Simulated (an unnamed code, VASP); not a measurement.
## Two plane-wave programs on GaP

The input POSCAR:

```
GaP
1.0
    0.0000000000      2.7074210500      2.7074210500
    2.7074210500      0.0000000000      2.7074210500
    2.7074210500      2.7074210500      0.0000000000
Ga P
1 1
Direct
    0.0000000000      0.0000000000      0.0000000000
    0.2500000000      0.2500000000      0.2500000000
```

File INCAR.step1:

```
PREC = Accurate
ENCUT = 520
ISMEAR = -1
SIGMA = 0.02
LREAL = False
LASPH = True
NELM = 60
GGA = PE
ALGO = Normal
EDIFF = 1E-4
LWAVE = True
LCHARG = False
```

The input INCAR.step2:

```
PREC = Accurate
ENCUT = 520
EDIFF = 1E-6
ISMEAR = -1
SIGMA = 0.02
LREAL = False
LASPH = True
NELM = 60
ALGO = Normal
ISIF = 2
LWAVE = False
LCHARG = False
METAGGA = R2SCAN
LMIXTAU = True
IBRION = 2
NSW = 50
EDIFFG = -0.01
ISTART = 1
```

The input KPOINTS:

```
regular mesh
0
Gamma
  10 10 10
```

Input for the unnamed code:

```yaml
crystal:
  lattice:
    - [0.0, 2.70742105, 2.70742105]
    - [2.70742105, 0.0, 2.70742105]
    - [2.70742105, 2.70742105, 0.0]
  atoms:
    - { symbol: Ga, position: [0.0, 0.0, 0.0] }
    - { symbol: P, position: [0.25, 0.25, 0.25] }
  symmetry: { tolerance: 0.0003 }
hamiltonian:
  xc: r2scan
  pseudopotentials: { kind: paw, paw: { folder: soft_1 } }
basis:
  ecutwfc: 500
magnetization:
  spin_polarized: false
scf:
  occupations: { method: fermi_dirac, width: 0.02 }
kpoints:
  mp_grid: { grid: [10, 10, 10], shift: [0, 0, 0] }
  band_path:
    path:
      - [0.0, 0.0, 0.0]
      - [-0.5, -0.5, 0.0]
      - [-0.375, -0.375, 0.25]
      - [-0.375, 0.0, 0.375]
      - [0.0, 0.0, 0.0]
      - [0.0, 0.0, 0.5]
      - [-0.5, -0.25, 0.25]
      - [-0.5, -0.5, 0.0]
    npoints: 10
output:
  forces: true
  stress: true
  eigenvalues: true
  write_potential: true
  elf: true
  volumetric_format: npy
  dos: { e_range: [-12, 8], de: 0.05 }
relax:
  max_steps: 30
```

Alike in both runs: task relaxation of the atoms; functional r2SCAN; k mesh 10 × 10 × 10; occupations fermi-dirac, width 0.02 eV; no spin polarisation.

|  | VASP | unnamed code |
| --- | --- | --- |
| version | VASP 6.6.1 | unnamed code |
| potentials or method | VASP PAW PBE potentials, release 64 (Ga_d, P) | PAW plane waves |
| plane-wave cutoff (eV) | 520 | 500 |
| valence electrons in the cell | 18 | 18 |

```csv
,VASP,unnamed code,unnamed code less VASP
"gap on the k mesh at the Fermi level, each at its own relaxed structure (eV)",1.83,1.83,-0.006
```

VASP's potentials were made for PBE, not for r2SCAN. The unnamed code's warnings: stress scf threshold loose.

Noted on VASP's run: the relaxation stopped at its first step, so nothing moved.

Run times:

|  | unnamed code | VASP |
| --- | --- | --- |
| wall time | 5.4 s | not given |
| run on | 2 threads | 1 core |
| processor | Intel Xeon Platinum 8488C (Sapphire Rapids) | Intel Xeon Platinum 8488C (Sapphire Rapids) |
| launch command | `dft run input.yaml --threads 2 --pin off --max-ram 5632MiB --backend cpu --events-out ev --progress --plain --runs-dir out` | `mpirun -np 1 vasp_std > vasp.out` |

Each time is that of a single run on a shared host, so it is rough. The unnamed code's time covers its whole relaxation. The unnamed code was a development build.
